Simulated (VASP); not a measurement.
Here is a VASP 6.6.1 calculation.

The input INCAR:

```
SYSTEM = SiO2
PREC     = Accurate       ! precision mode
ENCUT    = 520            ! plane-wave cutoff, eV
EDIFF    = 1E-6           ! SCF threshold, eV
ISMEAR   = 0              ! smearing method
SIGMA    = 0.02           ! smearing width, eV
LREAL    = .FALSE.        ! projectors in reciprocal space
LASPH    = .TRUE.         ! aspherical terms in the spheres
NELM     = 100            ! most SCF steps
ALGO     = Normal         ! electronic algorithm
ISIF     = 2              ! what is computed and relaxed
LWAVE    = .FALSE.        ! write WAVECAR
LCHARG   = .FALSE.        ! write CHGCAR
GGA      = PE             ! functional
NBANDS   = 34             ! bands
```

Contents of KPOINTS:

```
regular mesh
0
G
  4 4 4
  0 0 0
```

File POSCAR:

```
SiO2
1.0
    4.9414362900      0.0017556296      0.0217624014
   -2.4691977252      4.3969673079     -0.0430083332
    0.0238301798     -0.0406220501      5.6226545931
Si O
3 6
Direct
    0.0157190752      0.4910415530      0.3370872053
    0.5306081036      0.5017423402      0.6810252178
    0.5109991829     -0.0141368192     -0.0003955015
    0.6035022957      0.7895071525      0.8279628815
    0.8008572412      0.5668759062      0.5059419357
    0.7834335528      0.2076855126      0.1690302533
    0.3938299317      0.1880652067      0.8367418213
    0.2088984672      0.4324096912      0.4846871167
    0.2211813280      0.8080763914      0.1666308723
```

Potentials or basis: VASP PAW PBE potentials, release 64 (Si, O).

Run with:

```sh
$ cat potpaw_PBE.64/Si/POTCAR potpaw_PBE.64/O/POTCAR > POTCAR
$ mpirun -np 1 vasp_std > vasp.out
```

Task: What does it give for the largest force?

Result: 14.221 eV/Å.

Task: What does it give for the pressure?

Result: 11.2 GPa.

Forces in eV/Å, atoms in the order of the input:
```
Si  -7.191  3.258 -7.536
Si  -2.698 -4.070 -2.209
Si  -2.144  1.685 -0.431
O   -0.041  1.571  1.082
O   -0.317  0.799 -0.140
O    1.337  0.815  0.073
O    0.780  0.795 -0.551
O   11.427 -1.882  8.253
O   -1.153 -2.971  1.459
```

Caveat: forces of over 1 eV/Å act on the atoms, so gaps and moduli don't describe the material at rest.

The PBE single point behind this (9 atoms in its input) took 75 s of wall time on one MPI rank of Intel Xeon 6975P-C (Granite Rapids). The host was shared, so the time is rough.
